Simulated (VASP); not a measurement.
# ZnCdSe4S2 (P-4m2) in VASP: further runs

ZnCdSe4S2 is run at these levels: PBE; tasks: relaxation of cell and atoms, single point.

Program: VASP 6.6.1. These are calculated values, not measurements. Logs are shortened: lines on timing, memory, paths and dates and some standing lists are left out, and cuts for length are marked.

## 1. The cell of the first run

It takes space group P-4m2 (No. 115, tetragonal). The conventional cell has a = 4.000 Å, b = 4.000 Å, c = 11.900 Å, α = 90.00°, β = 90.00°, γ = 90.00°. Within 3.3 Å of Zn (site symmetry -4m2) lie 4 Se at 2.49 Å and 4 Cd at 2.83 Å. Cd (site symmetry -4m2) has 4 Se at 2.49 Å and 4 Zn at 2.83 Å within 3.3 Å. Se (site symmetry 2mm) has 2 Zn at 2.49 Å and 2 Cd at 2.49 Å within 3.3 Å. Within 3.1 Å of Se (site symmetry 2mm) lie 1 Se at 2.38 Å and 4 S at 2.83 Å. Within 2.9 Å of S (site symmetry 2mm) lie 1 S at 2.14 Å and 4 Se at 2.83 Å.

## 2. Relaxation of cell and atoms, PBE

Input file INCAR:

```
SYSTEM = ZnCdSe4S2
PREC = Accurate
ENCUT = 600
EDIFF = 1E-6
ISMEAR = 0
SIGMA = 0.2
LREAL = .FALSE.
LASPH = .TRUE.
NELM = 100
ALGO = Normal
ISIF = 3
LWAVE = .FALSE.
LCHARG = .FALSE.
GGA = PE
IBRION = 2
NSW = 36
EDIFFG = -0.08
```

Input file KPOINTS:

```
Automatic mesh
0
G
  4 4 2
  0 0 0
```

Input file POSCAR:

```
ZnCdSe4S2
1.0
    4.0000000000      0.0000000000      0.0000000000
    0.0000000000      4.0000000000      0.0000000000
    0.0000000000      0.0000000000     11.9000000000
Zn Cd Se S
1 1 4 2
Direct
    0.0000000000      0.0000000000      0.0000000000
    0.5000000000      0.5000000000      0.0000000000
    0.0000000000      0.5000000000      0.1250000000
    0.5000000000      0.0000000000      0.8750000000
    0.5000000000      0.5000000000      0.6000000000
    0.5000000000      0.5000000000      0.4000000000
    0.0000000000      0.0000000000      0.5900000000
    0.0000000000      0.0000000000      0.4100000000
```

Potentials or basis: VASP PAW PBE potentials, release 64 (Zn, Cd, Se, S).

The run is started by

```console
$ cat potpaw_PBE.64/Zn/POTCAR potpaw_PBE.64/Cd/POTCAR potpaw_PBE.64/Se/POTCAR potpaw_PBE.64/S/POTCAR > POTCAR
$ mpirun -np 1 vasp_std > vasp.out
```

OUTCAR:

```text
SYSTEM = ZnCdSe4S2
   PREC = Accurate
   ENCUT = 600
   EDIFF = 1E-6
   ISMEAR = 0
   LREAL = .FALSE.
   LASPH = .TRUE.
   NELM = 100
   ISIF = 3
   GGA = PE
   IBRION = 2
   NSW = 36
   EDIFFG = -0.08

 ion  position               nearest neighbor table
   1  0.000  0.000  0.000-   3 2.49   4 2.49   3 2.49   4 2.49   2 2.83   2 2.83   2 2.83   2 2.83

   2  0.500  0.500  0.000-   3 2.49   4 2.49   4 2.49   3 2.49   1 2.83   1 2.83   1 2.83   1 2.83

   3  0.000  0.500  0.125-   1 2.49   2 2.49   1 2.49   2 2.49
   4  0.500  0.000  0.875-   1 2.49   2 2.49   2 2.49   1 2.49
   5  0.500  0.500  0.600-   6 2.38
   6  0.500  0.500  0.400-   5 2.38
   7  0.000  0.000  0.590-   8 2.14
   8  0.000  0.000  0.410-   7 2.14

  LATTYP: Found a simple tetragonal cell.
 ALAT       =     4.0000000000
 C/A-ratio  =     2.9750000000

  Lattice vectors:

 A1 = (   4.0000000000,   0.0000000000,   0.0000000000)
 A2 = (   0.0000000000,   4.0000000000,   0.0000000000)
 A3 = (   0.0000000000,   0.0000000000,  11.9000000000)

Analysis of symmetry for initial positions (statically):
=====================================================================
 Subroutine PRICEL returns:
 Original cell was already a primitive cell.

 Routine SETGRP: Setting up the symmetry group for a
 simple tetragonal supercell.

 Subroutine GETGRP returns: Found  8 space group operations
 (whereof  8 operations were pure point group operations)
 out of a pool of 16 trial point group operations.

The static configuration has the point symmetry D_2d.

Analysis of symmetry for dynamics (positions and initial velocities):
=====================================================================
 Subroutine PRICEL returns:
 Original cell was already a primitive cell.

 Routine SETGRP: Setting up the symmetry group for a
 simple tetragonal supercell.

 Subroutine GETGRP returns: Found  8 space group operations
 (whereof  8 operations were pure point group operations)
 out of a pool of 16 trial point group operations.

The dynamic configuration has the point symmetry D_2d.

 Subroutine INISYM returns: Found  8 space group operations
 (whereof  8 operations are pure point group operations),
 and found     1 'primitive' translations

----------------------------------------------------------------------------------------

                                     Primitive cell

  volume of cell :     190.4000

  direct lattice vectors                    reciprocal lattice vectors
     4.000000000  0.000000000  0.000000000     0.250000000  0.000000000  0.000000000
     0.000000000  4.000000000  0.000000000     0.000000000  0.250000000  0.000000000
     0.000000000  0.000000000 11.900000000     0.000000000  0.000000000  0.084033613

  length of vectors
     4.000000000  4.000000000 11.900000000     0.250000000  0.250000000  0.084033613

  position of ions in fractional coordinates (direct lattice)
     0.000000000  0.000000000  0.000000000
     0.500000000  0.500000000  0.000000000
     0.000000000  0.500000000  0.125000000
     0.500000000  0.000000000  0.875000000
     0.500000000  0.500000000  0.600000000
     0.500000000  0.500000000  0.400000000
     0.000000000  0.000000000  0.590000000
     0.000000000  0.000000000  0.410000000

  ion indices of the primitive-cell ions
   primitive index   ion index
                 1           1
                 2           2
                 3           3
                 4           4
                 5           5
                 6           6
                 7           7
                 8           8

----------------------------------------------------------------------------------------

 KPOINTS: Automatic mesh

Automatic generation of k-mesh.
 Grid dimensions read from file:
 generate k-points for:    4    4    2

 Generating k-lattice:

  Cartesian coordinates                     Fractional coordinates (reciprocal lattice)
     0.062500000  0.000000000  0.000000000     0.250000000  0.000000000  0.000000000
     0.000000000  0.062500000  0.000000000     0.000000000  0.250000000  0.000000000
     0.000000000  0.000000000  0.042016807     0.000000000  0.000000000  0.500000000

  Length of vectors
     0.062500000  0.062500000  0.042016807

  Shift w.r.t. Gamma in fractional coordinates (k-lattice)
     0.000000000  0.000000000  0.000000000

 Subroutine IBZKPT returns following result:
 ===========================================

 Found     12 irreducible k-points:

 Following reciprocal coordinates:
            Coordinates               Weight
  0.000000  0.000000  0.000000      1.000000
  0.250000  0.000000  0.000000      4.000000
  0.500000  0.000000  0.000000      2.000000
  0.250000  0.250000  0.000000      4.000000
  0.500000  0.250000  0.000000      4.000000
  0.500000  0.500000  0.000000      1.000000
  0.000000  0.000000  0.500000      1.000000
  0.250000  0.000000  0.500000      4.000000
  0.500000  0.000000  0.500000      2.000000
  0.250000  0.250000  0.500000      4.000000
  0.500000  0.250000  0.500000      4.000000
  0.500000  0.500000  0.500000      1.000000
   k-points           NKPTS =     12   k-points in BZ     NKDIM =     12   number of bands    NBANDS=     36
   number of dos      NEDOS =    301   number of ions     NIONS =      8
   total plane-waves  NPLWV =  98304
   dimension x,y,z NGX =    32 NGY =   32 NGZ =   96
   dimension x,y,z NGXF=    64 NGYF=   64 NGZF=  192
   ions per type =               1   1   4   2
   NGX,Y,Z   is equivalent  to a cutoff of  13.30, 13.30, 13.41 a.u.
   NGXF,Y,Z  is equivalent  to a cutoff of  26.60, 26.60, 26.82 a.u.
 SYSTEM =  ZnCdSe4S2
   PREC   = accura    normal or accurate (medium, high low for compatibility)
   ISTART =      0    job   : 0-new  1-cont  2-samecut
   ICHARG =      2    charge: 1-file 2-atom 10-const
   ISPIN  =      1    spin polarized calculation?
   LNONCOLLINEAR =      F non collinear calculations
   LSORBIT =      F    spin-orbit coupling
   LASPH  =      T    aspherical Exc in radial PAW
   ENCUT  =  600.0 eV  44.10 Ry    6.64 a.u.   7.99  7.99 23.77*2*pi/ulx,y,z
   NELM   =    100;   NELMIN=  2; NELMDL= -5     # of ELM steps
   EDIFF  = 0.1E-05   stopping-criterion for ELM
   LREAL  =      F    real-space projection
   EDIFFG = -.8E-01   stopping-criterion for IOM
   NSW    =     36    number of steps for IOM
   IBRION =      2    ionic relax: 0-MD 1-quasi-New 2-CG
   NFREE  =      1    steps in history (QN), initial steepest desc. (CG)
   ISIF   =      3    stress and relaxation
   ISYM   =      2    0-nonsym 1-usesym 2-fastsym
   POTIM  = 0.5000    time-step for ionic-motion
   TEBEG  =    0.0;   TEEND  =   0.0 temperature during run
   PSTRESS=    0.0 pullay stress
   NELECT =      60.0000    total number of electrons
   NUPDOWN=      -1.0000    fix difference up-down
   EMIN   =  10.00;   EMAX   =-10.00  energy-range for DOS
   EFERMI =   0.00;   METHOD = LEGACY
   ISMEAR =     0;   SIGMA  =   0.20  broadening in eV -4-tet -1-fermi 0-gaus
   EFERMI_NEDOS =   21; number of points for ismear=-14 and -15
   IALGO  =     38    algorithm
   IMIX   =      4    mixing-type and parameters
     AMIX     =   0.40;   BMIX     =  1.00
     AMIX_MAG =   1.60;   BMIX_MAG =  1.00
  volume/ion in A,a.u.               =      23.80       160.61
  Fermi-wavevector in a.u.,A,eV,Ry     =   1.114046  2.105241 16.886155  1.241097
  Thomas-Fermi vector in A             =   2.250637
   LORBIT       =      0    0 simple, 1 ext, 2 COOP (PROOUT), +10 PAW based schemes
   GGA     = PE    functional components
   LHFCALC =     F    Hartree Fock is set to
   AEXX    =    0.0000 exact exchange contribution
   IVDW    =     0    specifies the selected vdW correction
   LEPSILON=     F    determine dielectric tensor
   LRPA    =     F    only Hartree local field effects (RPA)
 conjugate gradient relaxation of ions
 non-spin polarized calculation
 Gauss-broadening in eV      SIGMA  =   0.20
  energy-cutoff  :      600.00
  volume of cell :      190.40
 maximum number of plane-waves:      6424
 NGX is ok and might be reduce to    32
   NGX = 15   NGY = 15   NGZ = 47

--------------------------------------- Ionic step        1  -------------------------------------------

 number of electron      60.0000025 magnetization

 Free energy of the ion-electron system (eV)
  ---------------------------------------------------
  ext. energy  EPLUGINS =         0.00000000
  ---------------------------------------------------
  free energy    TOTEN  =       -23.38552596 eV

  energy without entropy =      -23.35021242  energy(sigma->0) =      -23.36786919

------------------------ aborting loop because EDIFF is reached ----------------------------------------

  FORCE on cell =-STRESS in cart. coord.  units (eV):
  Direction    XX          YY          ZZ          XY          YZ          ZX
  --------------------------------------------------------------------------------------
  -------------------------------------------------------------------------------------
  Total       13.8124357     13.8124357      0.4136516      0.0000000      0.0000000      0.0000000
  in kB      116.2288410    116.2288410      3.4807941      0.0000000      0.0000000      0.0000000
  external PRESSURE =      78.6461587 kB  Pullay stress =       0.0000000 kB
[... 107 lines left out ...]
  FREE ENERGIE OF THE ION-ELECTRON SYSTEM (eV)
  ---------------------------------------------------
  free  energy   TOTEN  =       -24.8521853287 eV

  energy  without entropy=      -24.7909362353  energy(sigma->0) =      -24.82156078

[... ionic steps 4 to 9 ...]

--------------------------------------- Ionic step       10  -------------------------------------------

 number of electron      59.9999981 magnetization

------------------------ aborting loop because EDIFF is reached ----------------------------------------

  FORCE on cell =-STRESS in cart. coord.  units (eV):
  Direction    XX          YY          ZZ          XY          YZ          ZX
  --------------------------------------------------------------------------------------
  -------------------------------------------------------------------------------------
  Total       -0.1016779     -0.1016779     -0.7702605      0.0000000      0.0000000     -0.0000000
  in kB       -0.7036303     -0.7036303     -5.3303483      0.0000000      0.0000000     -0.0000000
  external PRESSURE =      -2.2458697 kB  Pullay stress =       0.0000000 kB
[... 69 lines left out ...]
  energy  without entropy=      -24.9634664415  energy(sigma->0) =      -24.98999167

--------------------------------------- Ionic step       12  -------------------------------------------

 number of electron      59.9999983 magnetization

 Free energy of the ion-electron system (eV)
  ---------------------------------------------------
  ext. energy  EPLUGINS =         0.00000000
  ---------------------------------------------------
  free energy    TOTEN  =       -25.02063140 eV

  energy without entropy =      -24.96789045  energy(sigma->0) =      -24.99426093

 E-fermi :   1.6363     XC(G=0):  -8.2738

 val. band max:        1.6321719050   @ k =   0.5000   0.0000   0.5000
 cond. band min:       1.7581984204   @ k =   0.5000   0.0000   0.0000
 fundamental gap:      0.1260265154
 Fermi energy:         1.6363440909

 k-point     1 :       0.0000    0.0000    0.0000
  band No.  band energies     occupation
      1     -14.2993      2.00000
      2     -12.5431      2.00000
      3     -11.8217      2.00000
      4     -11.3778      2.00000
      5      -9.6947      2.00000
      6      -7.6785      2.00000
[... 492 lines left out ...]
  FREE ENERGIE OF THE ION-ELECTRON SYSTEM (eV)
  ---------------------------------------------------
  free  energy   TOTEN  =       -25.0206314044 eV

  energy  without entropy=      -24.9678904503  energy(sigma->0) =      -24.99426093

 reached required accuracy - stopping structural energy minimisation
```

Run time: 7.8 min. Hardware: 1 thread of Intel Xeon 6975P-C (Granite Rapids), shared host; peak memory 0.38 GiB.

Results:

```
Free energy                           : -25.0206 eV
Relaxed volume                        : 28.94 Å³/atom
Relaxed cell                          : a = 4.463 Å, b = 4.463 Å, c = 11.621 Å, α = 90.00°, β = 90.00°, γ = 90.00°
Space group after relaxing (to 0.1 Å) : P-4m2 (No. 115)
Energy gained by relaxing             : 204.4 meV/atom
Ionic steps                           : 12
Pressure after relaxing               : 0.0 GPa
Largest force after relaxing          : 0.078 eV/Å
Band gap on the k mesh                : 0.02 eV
```

Forces on the atoms (eV/Å):
```
Zn   0.000  0.000  0.000
Cd   0.000  0.000  0.000
Se   0.000  0.000 -0.078
Se   0.000  0.000  0.078
Se   0.000  0.000 -0.041
Se   0.000  0.000  0.041
S    0.000  0.000  0.027
S    0.000  0.000 -0.027
```

Stress tensor (GPa, compression positive):
```
-0.06  0.00  0.00
 0.00 -0.06  0.00
 0.00  0.00  0.25
```

Step by step:
```
step  energy change (eV)  largest force (eV/Å)  pressure (GPa)  volume (Å³)
   1              0.0000                2.4208            7.86       190.40
   2             -1.4616                1.0664           -1.26       224.00
   3             -1.4667                1.1018           -1.54       226.90
   4             -1.2981                3.7701            3.39       222.15
   5             -1.5641                0.4846            0.30       224.84
   6             -1.5644                0.4799            0.36       224.78
   7             -1.5940                0.3865            0.35       226.24
   8             -1.5959                0.5641            0.35       226.72
   9             -1.6179                0.3178            0.12       228.56
  10             -1.6319                0.3331           -0.22       231.52
  11             -1.6310                0.4612            0.35       231.43
  12             -1.6351                0.0779            0.04       231.48
```

Final structure:
```yaml
crystal:
  lattice:
    - [4.46303, 0.00000, 0.00000]
    - [0.00000, 4.46303, 0.00000]
    - [0.00000, 0.00000, 11.62127]
  atoms:
    - { symbol: Zn, position: [0.00000, 0.00000, 0.00000] }
    - { symbol: Cd, position: [0.50000, 0.50000, 0.00000] }
    - { symbol: Se, position: [0.00000, 0.50000, 0.12738] }
    - { symbol: Se, position: [0.50000, 0.00000, 0.87262] }
    - { symbol: Se, position: [0.50000, 0.50000, 0.59355] }
    - { symbol: Se, position: [0.50000, 0.50000, 0.40645] }
    - { symbol: S, position: [0.00000, 0.00000, 0.58111] }
    - { symbol: S, position: [0.00000, 0.00000, 0.41889] }
```

Levels at points of the mesh, in eV from the valence-band top:
```
           k point  band 28  band 29  band 30  band 31  band 32  band 33
(0.00, 0.00, 0.00)    -1.14    -0.89    -0.89     0.31     1.27     1.87
(0.50, 0.00, 0.00)    -1.80    -0.06    -0.04     0.02     0.14     1.11
(0.50, 0.50, 0.00)    -2.12    -0.37    -0.37     2.67     2.70     2.70
(0.00, 0.00, 0.50)    -1.25    -0.89    -0.89     0.25     0.82     1.96
(0.50, 0.00, 0.50)    -1.95    -0.03     0.00     0.02     0.15     1.15
(0.50, 0.50, 0.50)    -2.16    -0.37    -0.37     2.49     2.67     2.67
```

Caveat: the volume moved by over 15 % at a fixed basis, so the end points are rough; the smearing spreads over this small gap; semilocal functionals underestimate gaps, and a narrow one can read as zero; the relaxation stopped at a loose force limit of 0.08 eV/Å, so its end isn't a converged minimum.

## 3. Single point, PBE

This run uses another cell than the first one, of 30.54 Å³/atom.

Input file INCAR:

```
PREC = Accurate
ENCUT = 520
EDIFF = 1E-6
ISMEAR = 0
SIGMA = 0.1
LREAL = F
LASPH = T
NELM = 100
ALGO = Normal
ISIF = 2
LWAVE = F
LCHARG = T
GGA = PE
LELF = T
LVHAR = T
NBANDS = 40
```

Input file KPOINTS:

```
Automatic mesh
0
Gamma
  8 8 4
```

Input file POSCAR:

```
ZnCdSe4S2
1.0
    4.4460078932      0.0000000000      0.0000000000
    0.0000000000      4.4460078932      0.0000000000
    0.0000000000      0.0000000000     12.3604755112
Zn Cd Se S
1 1 4 2
Direct
    0.0000000000      0.0000000000      0.0000000000
    0.5000000000      0.5000000000      0.0000000000
    0.0000000000      0.5000000000      0.1193852664
    0.5000000000      0.0000000000      0.8806147336
    0.5000000000      0.5000000000      0.5876756378
    0.5000000000      0.5000000000      0.4123243622
    0.0000000000      0.0000000000      0.5766570593
    0.0000000000      0.0000000000      0.4233429407
```

Potentials or basis: VASP PAW PBE potentials, release 64 (Zn, Cd, Se, S).

The run is started by

```console
$ cat potpaw_PBE.64/Zn/POTCAR potpaw_PBE.64/Cd/POTCAR potpaw_PBE.64/Se/POTCAR potpaw_PBE.64/S/POTCAR > POTCAR
$ mpirun -np 1 vasp_std > vasp.out
```

Run time: 5.3 min. Hardware: 1 thread of Intel Xeon 6975P-C (Granite Rapids), shared host; peak memory 0.63 GiB.

The run converged. Its results:

| Item | Value |
| --- | --- |
| Free energy | -25.1298 eV |
| Pressure | 0.0 GPa |
| Largest force | 0.242 eV/Å |
| Band gap on the k mesh | 0.02 eV |

Forces on the atoms (eV/Å):
```
Zn   0.000  0.000  0.000
Cd   0.000  0.000  0.000
Se   0.000  0.000  0.047
Se   0.000  0.000 -0.047
Se   0.000  0.000  0.057
Se   0.000  0.000 -0.057
S    0.000  0.000 -0.242
S    0.000  0.000  0.242
```

Stress tensor (GPa, compression positive):
```
 0.09  0.00  0.00
 0.00  0.09  0.00
 0.00  0.00 -0.12
```

Levels at points of the mesh, in eV from the valence-band top:
```csv
k point,band 27,band 28,band 29,band 30,band 31,band 32,band 33,band 34
"(0.00, 0.00, 0.00)",-1.22,-1.22,-0.82,-0.82,0.24,1.12,1.84,2.22
"(0.50, 0.00, 0.00)",-2.08,-1.94,-0.03,-0.03,0.02,0.18,1.05,1.63
"(0.50, 0.50, 0.00)",-2.21,-2.21,-0.29,-0.29,2.61,2.77,2.77,2.82
"(0.00, 0.00, 0.50)",-1.26,-1.26,-0.82,-0.82,0.20,0.83,1.89,2.22
"(0.50, 0.00, 0.50)",-2.08,-2.01,-0.03,0.00,0.03,0.18,1.07,1.79
"(0.50, 0.50, 0.50)",-2.23,-2.23,-0.29,-0.29,2.50,2.73,2.73,2.86
```

Caveat: the smearing spreads over this small gap; semilocal functionals underestimate gaps, and a narrow one can read as zero. A k mesh can miss the band edges.

The gap in the log of VASP goes by the Fermi energy; the results here count the filled bands.